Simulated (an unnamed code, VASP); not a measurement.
## One calculation of Cl, two programs

```
Cl
1.0
     3.12524   -2.00725    0.00000
     3.12524    2.00725    0.00000
     0.00000    0.00000    8.14656
Cl
4
Direct
  0.87564 0.12436 0.60748
  0.12436 0.87564 0.39252
  0.62436 0.37564 0.10748
  0.37564 0.62436 0.89252
```

Alike in both runs: task single point; functional PBE-based screened hybrid with a share of 0.15 of exact exchange and HFSCREEN = 0.3; k mesh 4 × 4 × 2; no spin polarisation.

|  | VASP | unnamed code |
| --- | --- | --- |
| version | VASP 6.6.1 | unnamed code |
| potentials or method | VASP PAW PBE potentials, release 64 (Cl) | plane waves |
| plane-wave cutoff (eV) | 520 | 420 |
| occupations | gaussian, width 0.01 eV | fixed |
| valence electrons in the cell | 28 | 28 |

|  | VASP | unnamed code | unnamed code less VASP |
| --- | --- | --- | --- |
| gap on the k mesh at the Fermi level (eV) | 3.03 | 2.99 | -0.045 |
| pressure (GPa) | 1.0 | 1.5 | +0.49 |
| traceless stress, the component that is largest in VASP (GPa) | -1.32 | -0.78 | +0.541 |
| rms of the force components (eV/Å) | 0.254 | 0.130 | -0.1239 |

VASP's potentials were made for PBE, not for PBE-based screened hybrid. Atom by atom the forces differ by 0.124 eV/Å (rms over components). The unnamed code's warnings: stress exchange threshold loose, stress scf threshold loose.

The k mesh is coarse, so the values compare programs but aren't converged.

Run times:

- unnamed code: 8 s of wall time on 4 threads of an Arm Neoverse V2, started by `dft run input.yaml --threads 4 --pin off --max-ram 5529MiB --backend cpu --events-out ev --progress --plain --runs-dir out`.

Each time is that of a single run on a shared host, so it is rough. A time includes anything else that the run computed. The unnamed code was a development build.
